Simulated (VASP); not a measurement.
# Te2Mo (Cm) in VASP: notebook

Te2Mo is run at these levels: PBE+D3(BJ); tasks: single point.

Everything below comes from runs of VASP 6.6.1. Logs are shortened: lines on timing, memory, paths and dates and some standing lists are left out, and cuts for length are marked.

## (1) The cell of the first run

Symmetry: Cm, No. 8, monoclinic system. Conventional cell: a = 6.054 Å, b = 3.495 Å, c = 7.625 Å, α = 90.00°, β = 90.00°, γ = 90.00°. Te (site symmetry m) has 3 Mo at 2.68 to 2.74 Å and 7 Te at 3.50 to 3.64 Å within 3.7 Å. Te (site symmetry m) has 3 Mo at 2.70 to 2.76 Å and 7 Te at 3.50 to 3.64 Å within 3.7 Å. Within 3.5 Å of Mo (site symmetry m) lie 6 Te at 2.68 to 2.76 Å and 6 Mo at 3.50 Å.

## (2) Single point, PBE+D3(BJ) (atoms displaced along a vibrational mode)

INCAR reads:

```
PREC     = Accurate       # precision mode
ENCUT    = 520            # plane-wave cutoff, eV
EDIFF    = 1E-7           # SCF threshold, eV
ISMEAR   = 0              # smearing method
SIGMA    = 0.05           # smearing width, eV
LREAL    = F              # projectors in reciprocal space
LASPH    = T              # aspherical terms in the spheres
NELM     = 100            # most SCF steps
ALGO     = Normal         # electronic algorithm
ISIF     = 2              # what is computed and relaxed
LWAVE    = F              # write WAVECAR
LCHARG   = F              # write CHGCAR
GGA      = PE             # functional
IVDW     = 12             # dispersion correction
NBANDS   = 20             # bands
```

KPOINTS reads:

```
regular mesh
0
Gamma
  9 9 4
```

POSCAR reads:

```
Te2Mo
1.0
    3.4951583719      0.0000000000      0.0000000000
   -1.7475791860      3.0268959403      0.0000000000
    0.0000000000      0.0000000000      7.6245546660
Te Mo
2 1
Direct
    0.3247932314      0.6495864627      0.7614144829
    0.3418734353      0.6837468706      0.2385855171
    0.0000000000      0.0000000000      0.0000000000
```

Potentials or basis: VASP PAW PBE potentials, release 64 (Te, Mo_sv).

Run with:

```bash
cat potpaw_PBE.64/Te/POTCAR potpaw_PBE.64/Mo_sv/POTCAR > POTCAR
mpirun -np 1 vasp_std > vasp.out
```

OUTCAR:

```text
PREC = Accurate
   ENCUT = 520
   EDIFF = 1E-7
   ISMEAR = 0
   LREAL = F
   LASPH = T
   NELM = 100
   ISIF = 2
   GGA = PE
   IVDW = 12
 IVDW          = 12

 ion  position               nearest neighbor table
   1  0.325  0.650  0.761-   3 2.68   3 2.74   3 2.74   2 3.64
   2  0.342  0.684  0.239-   3 2.70   3 2.70   3 2.76   1 3.64
   3  0.000  0.000  0.000-   1 2.68   2 2.70   2 2.70   1 2.74   1 2.74   2 2.76

  LATTYP: Found a hexagonal cell.
 ALAT       =     3.4951583719
 C/A-ratio  =     2.1814618551

  Lattice vectors:

 A1 = (   3.4951583719,   0.0000000000,   0.0000000000)
 A2 = (  -1.7475791860,   3.0268959403,   0.0000000000)
 A3 = (   0.0000000000,   0.0000000000,   7.6245546660)

Analysis of symmetry for initial positions (statically):
=====================================================================
 Subroutine PRICEL returns:
 Original cell was already a primitive cell.

 Routine SETGRP: Setting up the symmetry group for a
 hexagonal supercell.

 Subroutine GETGRP returns: Found  2 space group operations
 (whereof  2 operations were pure point group operations)
 out of a pool of 24 trial point group operations.

The static configuration has the point symmetry C_1h.

Analysis of symmetry for dynamics (positions and initial velocities):
=====================================================================
 Subroutine PRICEL returns:
 Original cell was already a primitive cell.

 Routine SETGRP: Setting up the symmetry group for a
 hexagonal supercell.

 Subroutine GETGRP returns: Found  2 space group operations
 (whereof  2 operations were pure point group operations)
 out of a pool of 24 trial point group operations.

The dynamic configuration has the point symmetry C_1h.

 Subroutine INISYM returns: Found  2 space group operations
 (whereof  2 operations are pure point group operations),
 and found     1 'primitive' translations

----------------------------------------------------------------------------------------

                                     Primitive cell

  volume of cell :      80.6638

  direct lattice vectors                    reciprocal lattice vectors
     3.495158372  0.000000000  0.000000000     0.286110068  0.165185725  0.000000000
    -1.747579186  3.026895940  0.000000000     0.000000000  0.330371450  0.000000000
     0.000000000  0.000000000  7.624554666     0.000000000  0.000000000  0.131155201

  length of vectors
     3.495158372  3.495158372  7.624554666     0.330371450  0.330371450  0.131155201

  position of ions in fractional coordinates (direct lattice)
     0.324793231  0.649586463  0.761414483
     0.341873435  0.683746871  0.238585517
     0.000000000  0.000000000  0.000000000

  ion indices of the primitive-cell ions
   primitive index   ion index
                 1           1
                 2           2
                 3           3

----------------------------------------------------------------------------------------

 KPOINTS: regular mesh

Automatic generation of k-mesh.
 Grid dimensions read from file:
 generate k-points for:    9    9    4

 Generating k-lattice:

  Cartesian coordinates                     Fractional coordinates (reciprocal lattice)
     0.031790008  0.018353969  0.000000000     0.111111111  0.000000000  0.000000000
     0.000000000  0.036707939  0.000000000     0.000000000  0.111111111  0.000000000
     0.000000000  0.000000000  0.032788800     0.000000000  0.000000000  0.250000000

  Length of vectors
     0.036707939  0.036707939  0.032788800

  Shift w.r.t. Gamma in fractional coordinates (k-lattice)
     0.000000000  0.000000000  0.000000000

 Subroutine IBZKPT returns following result:
 ===========================================

 Found     95 irreducible k-points:

 Following reciprocal coordinates:
            Coordinates               Weight
  0.000000  0.000000  0.000000      1.000000
  0.111111  0.000000  0.000000      4.000000
  0.000000  0.111111  0.000000      2.000000
  0.222222  0.000000  0.000000      4.000000
  0.000000  0.222222  0.000000      2.000000
  0.333333  0.000000  0.000000      4.000000
[... 16 lines left out ...]
 -0.222222 -0.444444  0.000000      4.000000
  0.444444  0.333333  0.000000      4.000000
 [... further k-points ...]
   k-points           NKPTS =     95   k-points in BZ     NKDIM =     95   number of bands    NBANDS=     20
   number of dos      NEDOS =    301   number of ions     NIONS =      3
   total plane-waves  NPLWV =  47040
   dimension x,y,z NGX =    28 NGY =   28 NGZ =   60
   dimension x,y,z NGXF=    56 NGYF=   56 NGZF=  120
   ions per type =               2   1
   NGX,Y,Z   is equivalent  to a cutoff of  13.32, 13.32, 13.08 a.u.
   NGXF,Y,Z  is equivalent  to a cutoff of  26.64, 26.64, 26.16 a.u.
 SYSTEM =  unknown system
   PREC   = accura    normal or accurate (medium, high low for compatibility)
   ISTART =      0    job   : 0-new  1-cont  2-samecut
   ICHARG =      2    charge: 1-file 2-atom 10-const
   ISPIN  =      1    spin polarized calculation?
   LNONCOLLINEAR =      F non collinear calculations
   LSORBIT =      F    spin-orbit coupling
   LASPH  =      T    aspherical Exc in radial PAW
   ENCUT  =  520.0 eV  38.22 Ry    6.18 a.u.   6.50  6.50 14.18*2*pi/ulx,y,z
   NELM   =    100;   NELMIN=  2; NELMDL= -5     # of ELM steps
   EDIFF  = 0.1E-06   stopping-criterion for ELM
   LREAL  =      F    real-space projection
   EDIFFG = 0.1E-05   stopping-criterion for IOM
   NSW    =      0    number of steps for IOM
   IBRION =     -1    ionic relax: 0-MD 1-quasi-New 2-CG
   NFREE  =      0    steps in history (QN), initial steepest desc. (CG)
   ISIF   =      2    stress and relaxation
   ISYM   =      2    0-nonsym 1-usesym 2-fastsym
   POTIM  = 0.5000    time-step for ionic-motion
   TEBEG  =    0.0;   TEEND  =   0.0 temperature during run
   PSTRESS=    0.0 pullay stress
   NELECT =      26.0000    total number of electrons
   NUPDOWN=      -1.0000    fix difference up-down
   EMIN   =  10.00;   EMAX   =-10.00  energy-range for DOS
   EFERMI =   0.00;   METHOD = LEGACY
   ISMEAR =     0;   SIGMA  =   0.05  broadening in eV -4-tet -1-fermi 0-gaus
   EFERMI_NEDOS =   21; number of points for ismear=-14 and -15
   IALGO  =     38    algorithm
   IMIX   =      4    mixing-type and parameters
     AMIX     =   0.40;   BMIX     =  1.00
     AMIX_MAG =   1.60;   BMIX_MAG =  1.00
  volume/ion in A,a.u.               =      26.89       181.45
  Fermi-wavevector in a.u.,A,eV,Ry     =   1.122466  2.121152 17.142372  1.259929
  Thomas-Fermi vector in A             =   2.259126
   LORBIT       =      0    0 simple, 1 ext, 2 COOP (PROOUT), +10 PAW based schemes
   GGA     = PE    functional components
   LHFCALC =     F    Hartree Fock is set to
   AEXX    =    0.0000 exact exchange contribution
   IVDW    =    12    specifies the selected vdW correction
   LEPSILON=     F    determine dielectric tensor
   LRPA    =     F    only Hartree local field effects (RPA)
 non-spin polarized calculation
 Gauss-broadening in eV      SIGMA  =   0.05
  energy-cutoff  :      520.00
  volume of cell :       80.66
 maximum number of plane-waves:      2200
 NGX is ok and might be reduce to    28

 number of electron      26.0000000 magnetization

 Free energy of the ion-electron system (eV)
  ---------------------------------------------------
  ext. energy  EPLUGINS =         0.00000000
  ---------------------------------------------------
  free energy    TOTEN  =       -17.93786966 eV

  energy without entropy =      -17.93786966  energy(sigma->0) =      -17.93786966

 E-fermi :   7.3716     XC(G=0):  -9.9069

 val. band max:        7.1586954134   @ k =   0.3333   0.3333   0.5000
 cond. band min:       8.1301816591   @ k =   0.2222   0.2222   0.0000
 fundamental gap:      0.9714862457
 Fermi energy:         7.3716380936

 k-point     1 :       0.0000    0.0000    0.0000
  band No.  band energies     occupation
      1     -53.5354      2.00000
      2     -27.7204      2.00000
      3     -27.5664      2.00000
      4     -27.5658      2.00000
      5      -5.6948      2.00000
      6      -4.6201      2.00000
[... 12 lines left out ...]
     19      13.8882      0.00000
     20      15.6095      0.00000

 k-point     2 :       0.1111    0.0000    0.0000
  band No.  band energies     occupation
      1     -53.5342      2.00000
      2     -27.7168      2.00000
      3     -27.5823      2.00000
      4     -27.5700      2.00000
      5      -5.5181      2.00000
      6      -4.4969      2.00000
[... 12 lines left out ...]
     19      14.3702      0.00000
     20      15.7567      0.00000

 k-point     3 :       0.0000    0.1111    0.0000
  band No.  band energies     occupation
      1     -53.5342      2.00000
      2     -27.7168      2.00000
      3     -27.5827      2.00000
      4     -27.5696      2.00000
      5      -5.5181      2.00000
      6      -4.4969      2.00000
[... 12 lines left out ...]
     19      14.3664      0.00000
     20      15.7564      0.00000

 k-point     4 :       0.2222    0.0000    0.0000
  band No.  band energies     occupation
      1     -53.5310      2.00000
      2     -27.7077      2.00000
      3     -27.6235      2.00000
      4     -27.5797      2.00000
      5      -5.0168      2.00000
      6      -4.1495      2.00000
[... 12 lines left out ...]
     19      14.3789      0.00000
     20      14.7991      0.00000

 k-point     5 :       0.0000    0.2222    0.0000
  band No.  band energies     occupation
      1     -53.5310      2.00000
      2     -27.7078      2.00000
      3     -27.6239      2.00000
      4     -27.5792      2.00000
      5      -5.0168      2.00000
      6      -4.1495      2.00000
[... 12 lines left out ...]
     19      14.3794      0.00000
     20      14.7998      0.00000
[... 353 lines left out ...]
      6      -3.4180      2.00000
[... 12 lines left out ...]
     19      13.5106      0.00000
     20      14.3245      0.00000

 k-point    22 :       0.3333    0.2222    0.0000
  band No.  band energies     occupation
      1     -53.5241      2.00000
      2     -27.6885      2.00000
      3     -27.6831      2.00000
      4     -27.6306      2.00000
      5      -3.4295      2.00000
      6      -3.0833      2.00000
[... 12 lines left out ...]
     19      12.8939      0.00000
     20      14.6774      0.00000

 k-point    23 :      -0.2222   -0.4444    0.0000
  band No.  band energies     occupation
      1     -53.5241      2.00000
      2     -27.6891      2.00000
      3     -27.6827      2.00000
      4     -27.6303      2.00000
      5      -3.4290      2.00000
      6      -3.0838      2.00000
[... 12 lines left out ...]
     19      12.8801      0.00000
     20      14.6780      0.00000

 k-point    24 :       0.4444    0.3333    0.0000
  band No.  band energies     occupation
      1     -53.5241      2.00000
      2     -27.6880      2.00000
      3     -27.6834      2.00000
      4     -27.6308      2.00000
      5      -3.4297      2.00000
      6      -3.0831      2.00000
[... 12 lines left out ...]
     19      12.8956      0.00000
     20      14.6769      0.00000

 [... further k-points ...]

------------------------ aborting loop because EDIFF is reached ----------------------------------------

 Edisp (eV)   -1.49825

 E8    (eV) :    -0.6913

  FORCE on cell =-STRESS in cart. coord.  units (eV):
  Direction    XX          YY          ZZ          XY          YZ          ZX
  --------------------------------------------------------------------------------------
  -------------------------------------------------------------------------------------
  Total       0.00801     0.00785     0.10836    -0.00000    -1.22474     0.00000
  in kB       0.15914     0.15599     2.15233    -0.00000   -24.32633     0.00000
  external pressure =        0.82 kB  Pullay stress =        0.00 kB

 VOLUME and BASIS-vectors are now :
 -----------------------------------------------------------------------------
  energy-cutoff  :      520.00
  volume of cell :       80.66
      direct lattice vectors                 reciprocal lattice vectors
     3.495158372  0.000000000  0.000000000     0.286110068  0.165185725  0.000000000
    -1.747579186  3.026895940  0.000000000     0.000000000  0.330371450  0.000000000
     0.000000000  0.000000000  7.624554666     0.000000000  0.000000000  0.131155201

 POSITION                                       TOTAL-FORCE (eV/Angst)
 -----------------------------------------------------------------------------------
      0.00000      1.96623      5.80545        -0.000000      0.335693     -0.035082
     -0.00000      2.06963      1.81911         0.000000     -0.308173      0.033574
      0.00000      0.00000      0.00000         0.000000     -0.027519      0.001508
 -----------------------------------------------------------------------------------
    total drift:                                0.000000      0.000019      0.000004

  FREE ENERGIE OF THE ION-ELECTRON SYSTEM (eV)
  ---------------------------------------------------
  free  energy   TOTEN  =       -19.4361159001 eV

  energy  without entropy=      -19.4361159001  energy(sigma->0) =      -19.43611590
```

Wall time 70 s (1 thread of AMD EPYC 9R45 (Zen 5), shared host); peak memory 0.28 GiB.

What came out:

- Free energy: -19.4361 eV
- Pressure: 0.1 GPa
- Largest force: 0.338 eV/Å
- Band gap on the k mesh: 0.97 eV (least direct gap 1.17 eV)
- Dispersion energy per atom: -0.499 eV

Forces on the atoms (eV/Å):
```
Te   0.000  0.336 -0.035
Te   0.000 -0.308  0.034
Mo   0.000 -0.028  0.002
```

Caveat: the cell differs from its parent crystal (atoms displaced along a vibrational mode); spin-orbit coupling is left out, which moves the levels of the heavy elements. A k mesh can miss the band edges.

## (3) Single point, PBE+D3(BJ) (atoms displaced along a vibrational mode)

INCAR reads:

```
SYSTEM = Te2Mo
ALGO = Normal
EDIFF = 1E-6
ENCUT = 520
GGA = PE
ISIF = 2
ISMEAR = 0
IVDW = 12
LASPH = .True.
LCHARG = .False.
LREAL = .False.
LWAVE = .False.
NBANDS = 20
NELM = 100
PREC = Accurate
SIGMA = 0.05
```

KPOINTS reads:

```
k-points
0
Gamma
  9 9 4
  0 0 0
```

POSCAR reads:

```
Te2Mo
1.0
    3.4951583719      0.0000000000      0.0000000000
   -1.7475791860      3.0268959403      0.0000000000
    0.0000000000      0.0000000000      7.6245546660
Te Mo
2 1
Direct
    0.3162696480      0.6325392959      0.7614144829
    0.3503970187      0.7007940374      0.2385855171
    0.0000000000      0.0000000000      0.0000000000
```

Potentials or basis: VASP PAW PBE potentials, release 64 (Te, Mo_sv).

Run with:

```bash
cat potpaw_PBE.64/Te/POTCAR potpaw_PBE.64/Mo_sv/POTCAR > POTCAR
mpirun -np 1 vasp_std > vasp.out
```

Run time: 66 s. Hardware: 1 thread of AMD EPYC 9R45 (Zen 5), shared host; peak memory 0.28 GiB.

It converged, with:

```yaml
Free_energy: -19.3863 eV
Pressure: 0.3 GPa
Largest_force: 0.706 eV/Å
Band_gap_on_the_k_mesh: 0.97 eV (least direct gap 1.16 eV)
Dispersion_energy_per_atom: -0.499 eV
```

Forces on the atoms (eV/Å):
```
Te   0.000  0.697 -0.108
Te   0.000 -0.588  0.096
Mo   0.000 -0.110  0.012
```

Stress tensor (GPa, compression positive):
```
 0.13  0.00  0.00
 0.00  0.13 -4.85
 0.00 -4.85  0.67
```

Levels at points of the mesh, in eV from the valence-band top:
```tsv
k point	band 11	band 12	band 13	band 14	band 15	band 16
(0.00, 0.00, 0.00)	-0.99	-0.86	-0.76	3.16	3.18	3.41
(0.00, 0.00, 0.50)	-0.90	-0.88	-0.22	3.06	3.08	3.52
```

Caveat: the cell differs from its parent crystal (atoms displaced along a vibrational mode); spin-orbit coupling is left out, which moves the levels of the heavy elements. A k mesh can miss the band edges.
